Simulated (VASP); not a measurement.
Runs of VASP 6.6.1 on BeGa3. The structure is that of space group Pm-3m (No. 221), or close to it. The cells are those of the table. 

```csv
task,cell,k mesh,cutoff (eV),gap on the mesh (eV),pressure (GPa),relaxed volume (Å³/atom)
relaxation of cell and atoms,"relaxed from a = 3.876, b = 3.876, c = 3.837 Å, 4 atoms",4 × 4 × 4,600,none,-0.2,16.23
single point,"a = 3.876, b = 3.876, c = 3.837 Å, 4 atoms",6 × 6 × 6,520,none,(a),-
single point,"a = 4.020 Å, 4 atoms",4 × 4 × 4,520,none,0.2,-
relaxation of cell and atoms,"relaxed from a = 3.892 Å, 4 atoms",4 × 4 × 4,600,none,-0.1,16.36
single point,"a = 3.985, b = 3.985, c = 3.975 Å, 4 atoms",12 × 12 × 12,520,none,0.2,-
```

Alike in all rows: level PBE; potentials or basis VASP PAW PBE potentials, release 64 (Be, Ga_d); no spin polarisation; smearing gaussian 0.1 eV.

Q: Fill in the values left out.

A: (a) 7.4.

Caveats: some runs use coarse meshes; the cell stands under pressure (at least some runs).

A k mesh can miss the band edges, and the runs leave out spin-orbit coupling on Ga.

A gap of «none» marks levels without a gap at the run's occupations.

Wall-clock times with 4 atoms in the input: PBE single point (3 runs), 9.7 s to 1.9 min each; PBE cell relaxation (2 runs), 17 s to 1.7 min each. They ran on one MPI rank of Intel Xeon 6975P-C (Granite Rapids). Launch command: `mpirun -np 1 vasp_std > vasp.out`. This isn't a like-for-like benchmark. The hosts were shared with other jobs, which can slow a run.
